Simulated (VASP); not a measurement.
# Mo (Im-3m) in VASP: single point with PBE

Aim: the single point of Mo with PBE.

Program: VASP 6.6.1. These are calculated values, not measurements. Logs are shortened: lines on timing, memory, paths and dates and some standing lists are left out, and cuts for length are marked.

### Step 1. The cell of the first run

It takes space group Im-3m (No. 229, cubic). Conventional cell: a = 3.096 Å, b = 3.096 Å, c = 3.096 Å, α = 90.00°, β = 90.00°, γ = 90.00°. Within 3.5 Å of Mo (site symmetry m-3m) lie 14 Mo at 2.68 to 3.10 Å.

### Step 2. Single point, PBE (14.84 Å³/atom)

Input file INCAR:

```
PREC = Accurate ; ENCUT = 500
EDIFF = 1E-6 ; ISMEAR = 0
SIGMA = 0.1 ; LREAL = F
LASPH = T ; NELM = 120
ALGO = Normal ; ISIF = 2
LWAVE = F ; LCHARG = T
GGA = PE ; LELF = T
LVHAR = T ; NBANDS = 13
GGA_COMPAT = F
```

Input file KPOINTS:

```
Automatic mesh
0
Gamma
  18 18 18
```

Input file POSCAR:

```
Mo
1.0
   -1.5479622235      1.5479622235      1.5479622235
    1.5479622235     -1.5479622235      1.5479622235
    1.5479622235      1.5479622235     -1.5479622235
Mo
1
Direct
    0.0000000000      0.0000000000      0.0000000000
```

Potentials or basis: VASP PAW PBE potentials, release 64 (Mo_sv).

Started as:

```sh
> cat potpaw_PBE.64/Mo_sv/POTCAR > POTCAR
> mpirun -np 1 vasp_std > vasp.out
```

OUTCAR:

```text
PREC = Accurate
   ENCUT = 500
   EDIFF = 1E-6
   ISMEAR = 0
   LREAL = F
   LASPH = T
   NELM = 120
   ISIF = 2
   GGA = PE

 ion  position               nearest neighbor table
   1  0.000  0.000  0.000-

  LATTYP: Found a body centered cubic cell.
 ALAT       =     3.0959244470

  Lattice vectors:

 A1 = (  -1.5479622235,   1.5479622235,   1.5479622235)
 A2 = (   1.5479622235,  -1.5479622235,   1.5479622235)
 A3 = (   1.5479622235,   1.5479622235,  -1.5479622235)

Analysis of symmetry for initial positions (statically):
=====================================================================
 Subroutine PRICEL returns:
 Original cell was already a primitive cell.

 Routine SETGRP: Setting up the symmetry group for a
 body centered cubic supercell.

 Subroutine GETGRP returns: Found 48 space group operations
 (whereof 48 operations were pure point group operations)
 out of a pool of 48 trial point group operations.

The static configuration has the point symmetry O_h .

Analysis of symmetry for dynamics (positions and initial velocities):
=====================================================================
 Subroutine PRICEL returns:
 Original cell was already a primitive cell.

 Routine SETGRP: Setting up the symmetry group for a
 body centered cubic supercell.

 Subroutine GETGRP returns: Found 48 space group operations
 (whereof 48 operations were pure point group operations)
 out of a pool of 48 trial point group operations.

The dynamic configuration has the point symmetry O_h .

 Subroutine INISYM returns: Found 48 space group operations
 (whereof 48 operations are pure point group operations),
 and found     1 'primitive' translations

----------------------------------------------------------------------------------------

                                     Primitive cell

  volume of cell :      14.8368

  direct lattice vectors                    reciprocal lattice vectors
    -1.547962223  1.547962223  1.547962223     0.000000000  0.323005298  0.323005298
     1.547962223 -1.547962223  1.547962223     0.323005298  0.000000000  0.323005298
     1.547962223  1.547962223 -1.547962223     0.323005298  0.323005298  0.000000000

  length of vectors
     2.681149219  2.681149219  2.681149219     0.456798474  0.456798474  0.456798474

  position of ions in fractional coordinates (direct lattice)
[... 82 lines left out ...]
   NFREE  =      0    steps in history (QN), initial steepest desc. (CG)
   ISIF   =      2    stress and relaxation
   ISYM   =      2    0-nonsym 1-usesym 2-fastsym
   POTIM  = 0.5000    time-step for ionic-motion
   TEBEG  =    0.0;   TEEND  =   0.0 temperature during run
   PSTRESS=    0.0 pullay stress
   NELECT =      14.0000    total number of electrons
   NUPDOWN=      -1.0000    fix difference up-down
   EMIN   =  10.00;   EMAX   =-10.00  energy-range for DOS
   EFERMI =   0.00;   METHOD = LEGACY
   ISMEAR =     0;   SIGMA  =   0.10  broadening in eV -4-tet -1-fermi 0-gaus
   EFERMI_NEDOS =   21; number of points for ismear=-14 and -15
   IALGO  =     38    algorithm
   IMIX   =      4    mixing-type and parameters
     AMIX     =   0.40;   BMIX     =  1.00
     AMIX_MAG =   1.60;   BMIX_MAG =  1.00
  volume/ion in A,a.u.               =      14.84       100.12
  Fermi-wavevector in a.u.,A,eV,Ry     =   1.605722  3.034376 35.080509  2.578345
  Thomas-Fermi vector in A             =   2.702024
   LORBIT       =      0    0 simple, 1 ext, 2 COOP (PROOUT), +10 PAW based schemes
   GGA     = PE    functional components
   LHFCALC =     F    Hartree Fock is set to
   AEXX    =    0.0000 exact exchange contribution
   IVDW    =     0    specifies the selected vdW correction
   LEPSILON=     F    determine dielectric tensor
   LRPA    =     F    only Hartree local field effects (RPA)
 non-spin polarized calculation
 Gauss-broadening in eV      SIGMA  =   0.10
  energy-cutoff  :      500.00
  volume of cell :       14.84
 maximum number of plane-waves:       394
   NGX =  9   NGY =  9   NGZ =  9

 number of electron      13.9999997 magnetization

 Free energy of the ion-electron system (eV)
  ---------------------------------------------------
  ext. energy  EPLUGINS =         0.00000000
  ---------------------------------------------------
  free energy    TOTEN  =       -10.87968928 eV

  energy without entropy =      -10.87769375  energy(sigma->0) =      -10.87869151

 E-fermi :  13.4854     XC(G=0): -13.6877

 val. band max:       13.4683850821   @ k =  -0.3889   0.4444   0.2778
 cond. band min:      13.5286332960   @ k =  -0.3333   0.3889   0.2778
 fundamental gap:      0.0602482139
 Fermi energy:        13.4854427603

 k-point     1 :       0.0000    0.0000    0.0000
  band No.  band energies     occupation
      1     -47.8438      2.00000
      2     -20.9785      2.00000
      3     -20.9785      2.00000
      4     -20.9785      2.00000
      5       6.0531      2.00000
      6      11.9824      2.00000
      7      11.9824      2.00000
      8      11.9824      2.00000
      9      15.2069      0.00000
     10      15.2069      0.00000
     11      28.3573      0.00000
     12      28.3573      0.00000
     13      28.3573      0.00000
[... 354 lines left out ...]
  band No.  band energies     occupation
      1     -47.5174      2.00000
      2     -22.5246      2.00000
      3     -21.5467      2.00000
      4     -21.0661      2.00000
      5       8.2515      2.00000
      6       9.9682      2.00000
      7      13.5462      0.38993
      8      15.1262      0.00000
      9      16.3706      0.00000
     10      19.2471      0.00000
     11      25.8590      0.00000
     12      26.5273      0.00000
     13      31.1760      0.00000

 [... further k-points ...]

------------------------ aborting loop because EDIFF is reached ----------------------------------------

  FORCE on cell =-STRESS in cart. coord.  units (eV):
  Direction    XX          YY          ZZ          XY          YZ          ZX
  --------------------------------------------------------------------------------------
  -------------------------------------------------------------------------------------
  Total        1.7665565      1.7665565      1.7665565     -0.0000000      0.0000000      0.0000000
  in kB      190.7642775    190.7642775    190.7642775     -0.0000000      0.0000000      0.0000000
  external PRESSURE =     190.7642775 kB  Pullay stress =       0.0000000 kB

 VOLUME and BASIS-vectors are now :
 -----------------------------------------------------------------------------
  energy-cutoff  :      500.00
  volume of cell :       14.84
      direct lattice vectors                 reciprocal lattice vectors
    -1.547962223  1.547962223  1.547962223     0.000000000  0.323005298  0.323005298
     1.547962223 -1.547962223  1.547962223     0.323005298  0.000000000  0.323005298
     1.547962223  1.547962223 -1.547962223     0.323005298  0.323005298  0.000000000

 POSITION                                       TOTAL-FORCE (eV/Angst)
 -----------------------------------------------------------------------------------
      0.00000      0.00000      0.00000        -0.000000      0.000000      0.000000
 -----------------------------------------------------------------------------------
    total drift:                                0.000000     -0.000000      0.000000

  FREE ENERGIE OF THE ION-ELECTRON SYSTEM (eV)
  ---------------------------------------------------
  free  energy   TOTEN  =       -10.8796892801 eV

  energy  without entropy=      -10.8776937452  energy(sigma->0) =      -10.87869151
```

OSZICAR:

```text
N       E                     dE             d eps       ncg     rms          rms(c)
DAV:   1     0.900730648612E+02    0.90073E+02   -0.79366E+03  5152   0.108E+03
DAV:   2    -0.104062723684E+02   -0.10048E+03   -0.96431E+02  5900   0.307E+02
DAV:   3    -0.114838781915E+02   -0.10776E+01   -0.10751E+01  5650   0.319E+01
DAV:   4    -0.114862494896E+02   -0.23713E-02   -0.23713E-02  5760   0.180E+00
DAV:   5    -0.114862639221E+02   -0.14432E-04   -0.14432E-04  5735   0.125E-01    0.166E+01
DAV:   6    -0.109635208948E+02    0.52274E+00   -0.62682E-01  5210   0.988E+00    0.504E+00
DAV:   7    -0.108833827641E+02    0.80138E-01   -0.14573E-01  5600   0.457E+00    0.841E-01
DAV:   8    -0.108796224095E+02    0.37604E-02   -0.37678E-03  5270   0.783E-01    0.175E-01
DAV:   9    -0.108796820321E+02   -0.59623E-04   -0.72061E-05  5960   0.103E-01    0.871E-02
DAV:  10    -0.108796887591E+02   -0.67270E-05   -0.12462E-05  5285   0.430E-02    0.700E-03
DAV:  11    -0.108796892801E+02   -0.52101E-06   -0.89969E-08  2990   0.348E-03
   1 F= -.10879689E+02 E0= -.10878692E+02  d E =-.199553E-02
```

stdout:

```text
POSCAR found type information on POSCAR Mo
 POSCAR found :  1 types and       1 ions
 scaLAPACK will be used
 LDA part: xc-table for (Slater+PW92), standard interpolation
 POSCAR, INCAR and KPOINTS ok, starting setup
 FFT: planning ... GRIDC
 FFT: planning ... GRID_SOFT
 FFT: planning ... GRID
 WAVECAR not read
 entering main loop
```

Run time: 34 s. Hardware: 1 thread of Intel Xeon 8481C, shared host; peak memory 0.15 GiB.

What came out:

```yaml
Free_energy: -10.8797 eV
Pressure: 19.1 GPa
Band_gap_on_the_k_mesh: zero (bands 7 and 8 overlap by 5.76 eV)
```

Caveat: the cell stands under pressure.

The gap in the log of VASP goes by the Fermi energy; the results here count the filled bands.